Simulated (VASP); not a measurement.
Runs of VASP 6.6.1 on GaP. The structure is that of space group R-3m (No. 166), or close to it. The cells are those of the table. 

```csv
cell,gap on the mesh (eV),pressure (GPa),largest force (eV/Å)
"a = 7.082 Å, angles 31.3°, 4 atoms",(b),-5.4,0.57
"a = 6.787 Å, angles 33.0°, 4 atoms",0.79,-3.9,0.13
"a = 6.618 Å, angles 34.9°, 4 atoms",(a),-4.6,0.55
"a = 6.405 Å, angles 36.9°, 4 atoms",0.07,-2.6,1.69
"a = 6.844 Å, angles 33.0°, 4 atoms",0.79,-5.4,0.17
```

Alike in all rows: task single point; level LDA; potentials or basis VASP PAW LDA potentials, release 64 (Ga_d, P); no spin polarisation; k mesh 9 × 9 × 9; cutoff (eV) 520; smearing gaussian 0.05 eV.

Q: Estimate the missing entries.

A: (a) 0.52; (b) 0.50.

Caveats: semilocal functionals underestimate gaps, and a narrow one can read as zero; the cell stands under tension (at least some runs); the stress differs along the axes, from -12 to -2 GPa (at least some runs); the stress differs along the axes, from -8 to 2 GPa (at least some runs); the stress differs along the axes, from -10 to 13 GPa (at least some runs); forces of over 1 eV/Å act on the atoms, so gaps and moduli don't describe the material at rest (at least some runs).

A k mesh can miss the band edges, and the runs leave out spin-orbit coupling on Ga.

Time and hardware: 5 timed runs behind this (LDA single point; inputs of 4 atoms) took 3.9 to 7.9 min of wall time each (median 5.3 min), on one MPI rank of Intel Xeon Platinum 8259CL (Skylake/Cascade Lake). Launch command: `mpirun -np 1 vasp_std > vasp.out`. The hosts were shared, so the times are rough.
